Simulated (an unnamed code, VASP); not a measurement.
**Ni in VASP and in the unnamed code**

```
Ni
1.0
     0.00000    1.73305    1.73305
     1.73305    0.00000    1.73305
     1.73305    1.73305    0.00000
Ni
1
Cartesian
  0.0000 0.0000 0.0000
```

Alike in both runs: functional PBEsol; k mesh 10 × 10 × 10; occupations gaussian, width 0.1 eV; collinear spin.

The unnamed code relaxed the structure, and its values are those at the end. VASP's run is a single point on that final structure, the one shown.

|  | VASP | unnamed code |
| --- | --- | --- |
| version | VASP 6.6.1 | unnamed code |
| potentials or method | VASP PAW PBE potentials, release 64 (Ni) | scalar-relativistic, plane waves, PAW |
| plane-wave cutoff (eV) | 520 | 420 |
| valence electrons in the cell | 10 | 18 |

The unnamed code gave:

| Property | Result |
| --- | --- |
| gap on the k mesh at the Fermi level (eV) | none |
| pressure (GPa) | 0.0 |
| net moment per atom (μB) | 0.72 |
| size of the moment on the site where the two differ most (μB) | 0.76 |

Task: What did VASP give for the same quantities?

Result: gap on the k mesh at the Fermi level (eV): none; pressure (GPa): -0.2; net moment per atom (μB): 0.71; size of the moment on the site where the two differ most (μB): 0.71.

VASP's potentials were made for PBE, not for PBEsol. Site moments also hang on the region over which each program counts them. A gap of «none» marks a metal or a gap that the smearing closes. With one functional, cell and mesh, what is left measures potentials, basis and numerics. VASP's potentials hold 10 valence electrons a cell and the unnamed code's 18, so a difference there can come from the potentials and not from the codes.

Run times:

|  | VASP | unnamed code |
| --- | --- | --- |
| wall time | not given | 3.6 s |
| run on | 1 core | 4 threads |
| processor | Intel Xeon 6975P-C (Granite Rapids) | Arm Neoverse V1 |
| launch command | `mpirun -np 1 vasp_std > vasp.out` | `dft run input.yaml --threads 4 --pin off --max-ram 12288MiB --backend cpu --events-out ev --progress --plain --runs-dir out` |

Each time is that of a single run on a shared host, so it is rough. The unnamed code's time covers its whole relaxation, of 5 steps. The unnamed code was a development build. These times show the scale of the cost.
